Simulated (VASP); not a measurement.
**BaO: single point with PBEsol**

The system is BaO.

```xyz
2
Lattice="0.0000 2.7449 2.7449 2.7449 0.0000 2.7449 2.7449 2.7449 0.0000" Properties=species:S:1:pos:R:3 pbc="T T T"
Ba    0.0000    0.0000    0.0000
O     2.7449    2.7449    2.7449
```

```json
{"Program": "VASP 6.6.1", "Task": "single point", "Functional": "PBEsol", "Potentials or basis": "VASP PAW PBE potentials, release 64 (Ba_sv, O_h)", "Cutoff": "1340 eV", "k mesh": "8 × 8 × 8", "Occupations": "gaussian, width 0.02 eV", "Spin": "no spin polarisation"}
```

```yaml
Pressure: 1.9 GPa
Band_gap_on_the_k_mesh: 1.77 eV
```

Levels at points of the mesh, in eV from the valence-band top:
```tsv
k point	band 4	band 5	band 6	band 7	band 8	band 9	band 10	band 11	band 12	band 13
(0.00, 0.00, 0.00)	-10.29	-10.29	-0.43	-0.43	-0.43	3.48	4.61	4.61	4.61	6.97
(0.50, 0.00, 0.00)	-10.41	-10.41	-2.17	-1.63	-1.63	4.88	7.22	7.22	8.15	10.73
(0.50, 0.50, 0.00)	-10.93	-10.93	-0.20	-0.20	0.00	1.77	6.03	9.02	9.38	9.95
```

Wall time 83 s on 1 thread of Intel(R) Xeon(R) Platinum 8375C CPU @ 2.90GHz (Ice Lake), with other jobs on the host, peak memory 0.35 GiB.

Caveat: the PAW data sets were made with another functional, which shifts forces and pressure a little; spin-orbit coupling is left out, which moves the levels of the heavy elements. A k mesh can miss the band edges.
